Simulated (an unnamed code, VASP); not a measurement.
Two plane-wave programs on Mg4Se

```
Mg Se
1.0
    -2.65340    2.65340    4.54252
     2.65340   -2.65340    4.54252
     2.65340    2.65340   -4.54252
Mg Se
4 1
Direct
  0.70986 0.70986 0.00000
  0.50000 0.00000 0.50000
  0.00000 0.50000 0.50000
  0.29014 0.29014 0.00000
  0.00000 0.00000 0.00000
```

Change from the starting cell: species swapped into the PbF4 type (I4/mmm, No. 139).

Alike in both runs: functional PBE; k mesh 6 × 6 × 6; occupations gaussian, width 0.1 eV; no spin polarisation.

The unnamed code relaxed the structure, and its values are those at the end. VASP's run is a single point on that final structure, the one shown.

|  | VASP | unnamed code |
| --- | --- | --- |
| version | VASP 6.6.1 | unnamed code |
| potentials or method | VASP PAW PBE potentials, release 64 (Mg, Se) | scalar-relativistic, plane waves, PAW |
| plane-wave cutoff (eV) | 520 | 420 |
| valence electrons in the cell | 14 | 56 |

The unnamed code gave:

| Item | Value |
| --- | --- |
| gap on the k mesh at the Fermi level (eV) | none |
| pressure (GPa) | 0.2 |
| rms of the force components (eV/Å) | 0.007 |

Question: Which values does VASP return?

Answer: gap on the k mesh at the Fermi level (eV): none; pressure (GPa): 0.1; rms of the force components (eV/Å): 0.006.

A gap of «none» marks a metal or a gap that the smearing closes. The functional is the same, so the differences come from potentials, cutoffs and numerics. VASP's potentials hold 14 valence electrons a cell and the unnamed code's 56, so a difference there can come from the potentials and not from the codes.

Run times:

|  | unnamed code | VASP |
| --- | --- | --- |
| wall time | 36 s | not given |
| run on | 1 thread | 1 core |
| processor | Arm Neoverse V2 | AMD EPYC 7R13 (Zen 3) |
| launch command | `dft run input.yaml --threads 1 --pin off --max-ram 2560MiB --backend cpu --events-out ev --progress --plain --runs-dir out` | `mpirun -np 1 vasp_std > vasp.out` |

Each time is that of a single run on a host shared with other jobs, which can slow it. The unnamed code's time covers its whole relaxation, of 6 steps. The unnamed code was a development build.
